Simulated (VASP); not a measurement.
# SnO in VASP: single point with PBE+D3(BJ)

Aim: the single point of SnO with PBE+D3(BJ).

Program: VASP 6.6.1. These are calculated values, not measurements. Logs are shortened: lines on timing, memory, paths and dates and some standing lists are left out, and cuts for length are marked.

## (1) The cell of the first run

The cell holds a slab with vacuum, 8 atoms: a = 3.936 Å, b = 3.377 Å, c = 22.828 Å, α = 90.00°, β = 90.00°, γ = 90.00°.

## (2) Single point, PBE+D3(BJ) (layers slid over each other, then relaxed in part)

The input, INCAR:

```
SYSTEM = SnO
PREC = Accurate ; ENCUT = 520
EDIFF = 1E-6 ; ISMEAR = 0
SIGMA = 0.05 ; LREAL = .False.
LASPH = .True. ; NELM = 120
ALGO = Normal ; ISIF = 2
LWAVE = .False. ; LCHARG = .False.
LDIPOL = .True. ; IDIPOL = 3
DIPOL = 0.5 0.5 0.390 ; GGA = PE
IVDW = 12 ; NBANDS = 50
GGA_COMPAT = .False. ; NELMDL = -8
```

The input, KPOINTS:

```
Automatic mesh
0
Gamma
  7 8 1
  0 0 0
```

The input, POSCAR:

```
SnO
1.0
    3.9358458553      0.0000000000      0.0000000000
    0.0000000000      3.3769332872      0.0000000000
    0.0000000000      0.0000000000     22.8281661160
Sn O
4 4
Direct
    0.1287863884      0.2500000000      0.3137261367
    0.6287863884      0.7500000000      0.1971249016
    1.1287863884      0.7500000000      0.5832737584
    0.6287863884      0.2500000000      0.4666692666
    0.4312136116      0.7500000000      0.2847198817
   -0.0687863884      0.2500000000      0.2261087778
    0.8263591652      0.2500000000      0.5542951585
    1.3263591652      0.7500000000      0.4956710495
```

Potentials or basis: VASP PAW PBE potentials, release 64 (Sn_d, O).

On the command line:

```bash
$ cat potpaw_PBE.64/Sn_d/POTCAR potpaw_PBE.64/O/POTCAR > POTCAR
$ mpirun -np 1 vasp_std > vasp.out
```

OUTCAR:

```text
SYSTEM = SnO
   PREC = Accurate
   ENCUT = 520
   EDIFF = 1E-6
   ISMEAR = 0
   LREAL = .False.
   LASPH = .True.
   NELM = 120
   ISIF = 2
   GGA = PE
   IVDW = 12
   NELMDL = -8
 IVDW          = 12

 ion  position               nearest neighbor table
   1  0.129  0.250  0.314-   6 2.15   5 2.17   5 2.17   2 3.72   2 3.72   2 3.72   2 3.72
   2  0.629  0.750  0.197-   5 2.15   6 2.17   6 2.17   1 3.72   1 3.72   1 3.72   1 3.72
   3  0.129  0.750  0.583-   8 2.15   7 2.17   7 2.17   4 3.72   4 3.72   4 3.72   4 3.72
   4  0.629  0.250  0.467-   7 2.15   8 2.17   8 2.17   3 3.72   3 3.72   3 3.72   3 3.72
   5  0.431  0.750  0.285-   2 2.15   1 2.17   1 2.17
   6  0.931  0.250  0.226-   1 2.15   2 2.17   2 2.17
   7  0.826  0.250  0.554-   4 2.15   3 2.17   3 2.17
   8  0.326  0.750  0.496-   3 2.15   4 2.17   4 2.17

  LATTYP: Found a simple orthorhombic cell.
 ALAT       =     3.3769332872
 B/A-ratio  =     1.1655089161
 C/A-ratio  =     6.7600287523

  Lattice vectors:

 A1 = (   0.0000000000,  -3.3769332872,   0.0000000000)
 A2 = (   3.9358458553,   0.0000000000,   0.0000000000)
 A3 = (   0.0000000000,   0.0000000000,  22.8281661160)

Analysis of symmetry for initial positions (statically):
=====================================================================
 Subroutine PRICEL returns:
 Original cell was already a primitive cell.

 Routine SETGRP: Setting up the symmetry group for a
 simple orthorhombic supercell.

 Subroutine GETGRP returns: Found  4 space group operations
 (whereof  1 operations were pure point group operations)
 out of a pool of  8 trial point group operations.

The static configuration has the point symmetry C_1 .
 The point group associated with its full space group is C_2h.

Analysis of symmetry for dynamics (positions and initial velocities):
=====================================================================
 Subroutine PRICEL returns:
 Original cell was already a primitive cell.

 Routine SETGRP: Setting up the symmetry group for a
 simple orthorhombic supercell.

 Subroutine GETGRP returns: Found  4 space group operations
 (whereof  1 operations were pure point group operations)
 out of a pool of  8 trial point group operations.

The dynamic configuration has the point symmetry C_1 .
 The point group associated with its full space group is C_2h.

[... 113 lines left out ...]
   POTIM  = 0.5000    time-step for ionic-motion
   TEBEG  =    0.0;   TEEND  =   0.0 temperature during run
   PSTRESS=    0.0 pullay stress
   NELECT =      80.0000    total number of electrons
   NUPDOWN=      -1.0000    fix difference up-down
   EMIN   =  10.00;   EMAX   =-10.00  energy-range for DOS
   EFERMI =   0.00;   METHOD = LEGACY
   ISMEAR =     0;   SIGMA  =   0.05  broadening in eV -4-tet -1-fermi 0-gaus
   EFERMI_NEDOS =   21; number of points for ismear=-14 and -15
   IALGO  =     38    algorithm
   IMIX   =      4    mixing-type and parameters
     AMIX     =   0.40;   BMIX     =  1.00
     AMIX_MAG =   1.60;   BMIX_MAG =  1.00
  volume/ion in A,a.u.               =      37.93       255.94
  Fermi-wavevector in a.u.,A,eV,Ry     =   1.049770  1.983778 14.993862  1.102018
  Thomas-Fermi vector in A             =   2.184746
   LORBIT       =      0    0 simple, 1 ext, 2 COOP (PROOUT), +10 PAW based schemes
   GGA     = PE    functional components
   LHFCALC =     F    Hartree Fock is set to
   AEXX    =    0.0000 exact exchange contribution
   IVDW    =    12    specifies the selected vdW correction
   LEPSILON=     F    determine dielectric tensor
   LRPA    =     F    only Hartree local field effects (RPA)
 non-spin polarized calculation
 Gauss-broadening in eV      SIGMA  =   0.05
  energy-cutoff  :      520.00
  volume of cell :      303.41
 maximum number of plane-waves:      8223
 NGX is ok and might be reduce to    30
   NGX = 15   NGY = 13   NGZ = 85

 dipolmoment           0.000000      0.000000      0.000045 electrons x Angstroem

 number of electron      80.0000011 magnetization

 dipolmoment           0.000000      0.000000     -0.000991 electrons x Angstroem

 Free energy of the ion-electron system (eV)
  ---------------------------------------------------
  ext. energy  EPLUGINS =         0.00000000
  ---------------------------------------------------
  free energy    TOTEN  =       -44.74117953 eV

  energy without entropy =      -44.74117953  energy(sigma->0) =      -44.74117953

 E-fermi :   0.5295     XC(G=0):  -5.5106

 val. band max:        0.2574916760   @ k =   0.0000   0.5000   0.0000
 cond. band min:       1.7926093182   @ k =   0.0000   0.5000   0.0000
 fundamental gap:      1.5351176422
 Fermi energy:         0.5294646902

 k-point     1 :       0.0000    0.0000    0.0000
  band No.  band energies     occupation
      1     -20.8281      2.00000
      2     -20.8249      2.00000
      3     -20.5190      2.00000
      4     -20.5167      2.00000
      5     -20.4550      2.00000
      6     -20.4528      2.00000
[... 1049 lines left out ...]
     49       6.5267      0.00000
     50       6.8783      0.00000

------------------------ aborting loop because EDIFF is reached ----------------------------------------

 vacuum level on the upper side and lower side of the slab       (xc-potential included)        -0.180        -0.167

 Edisp (eV)   -1.39099

 E8    (eV) :    -0.6186

  FORCE on cell =-STRESS in cart. coord.  units (eV):
  Direction    XX          YY          ZZ          XY          YZ          ZX
  --------------------------------------------------------------------------------------
  -------------------------------------------------------------------------------------
  Total       0.32346     0.22813     0.26293     0.00000     0.00000    -0.40074
  in kB       1.70807     1.20467     1.38839     0.00000     0.00000    -2.11615
  external pressure =        1.43 kB  Pullay stress =        0.00 kB

 VOLUME and BASIS-vectors are now :
 -----------------------------------------------------------------------------
  energy-cutoff  :      520.00
  volume of cell :      303.41
      direct lattice vectors                 reciprocal lattice vectors
     3.935845855  0.000000000  0.000000000     0.254074991  0.000000000  0.000000000
     0.000000000  3.376933287  0.000000000     0.000000000  0.296126667  0.000000000
     0.000000000  0.000000000 22.828166116     0.000000000  0.000000000  0.043805534

 POSITION                                       TOTAL-FORCE (eV/Angst)
 -----------------------------------------------------------------------------------
      0.50688      0.84423      7.16179         0.034223      0.000000      0.080964
      2.47481      2.53270      4.50000        -0.041717      0.000000     -0.080774
      0.50688      2.53270     13.31507         0.041717     -0.000000      0.080774
      2.47481      0.84423     10.65320        -0.034223      0.000000     -0.080964
      1.69719      2.53270      6.49963         0.093802      0.000000      0.001095
      3.66511      0.84423      5.16165         0.026484      0.000000      0.000349
      3.25242      0.84423     12.65354        -0.026484      0.000000     -0.000349
      1.28450      2.53270     11.31526        -0.093802      0.000000     -0.001095
 -----------------------------------------------------------------------------------
    total drift:                                0.044071     -0.000000     -0.247591

  FREE ENERGIE OF THE ION-ELECTRON SYSTEM (eV)
  ---------------------------------------------------
  free  energy   TOTEN  =       -46.1321668365 eV

  energy  without entropy=      -46.1321668365  energy(sigma->0) =      -46.13216684

 vacuum level on the upper side and lower side of the slab         4.988         5.003
```

It took 15 min on 1 thread of Oxide Virtual Turin-like, shared host; peak memory 0.5 GiB.

Results:

```yaml
Free_energy: -46.1322 eV
Largest_force: 0.094 eV/Å
Band_gap_on_the_k_mesh: 1.54 eV
Dispersion_energy_per_atom: -0.174 eV
```

Forces in eV/Å, atoms in the order of the input:
```
Sn   0.034  0.000  0.081
Sn  -0.042  0.000 -0.081
Sn   0.042  0.000  0.081
Sn  -0.034  0.000 -0.081
O    0.094  0.000  0.001
O    0.026  0.000  0.000
O   -0.026  0.000  0.000
O   -0.094  0.000 -0.001
```

Levels at points of the mesh, in eV from the valence-band top:
```
           k point  band 37  band 38  band 39  band 40  band 41  band 42  band 43  band 44
(0.00, 0.00, 0.00)    -1.97    -1.85    -1.05    -0.36     2.95     3.05     3.17     4.15
(0.00, 0.50, 0.00)    -1.65    -0.81    -0.81     0.00     1.54     2.09     2.15     2.64
```

Caveat: the cell differs from its parent crystal (layers slid over each other, then relaxed in part); spin-orbit coupling is left out, which moves the levels of the heavy elements.
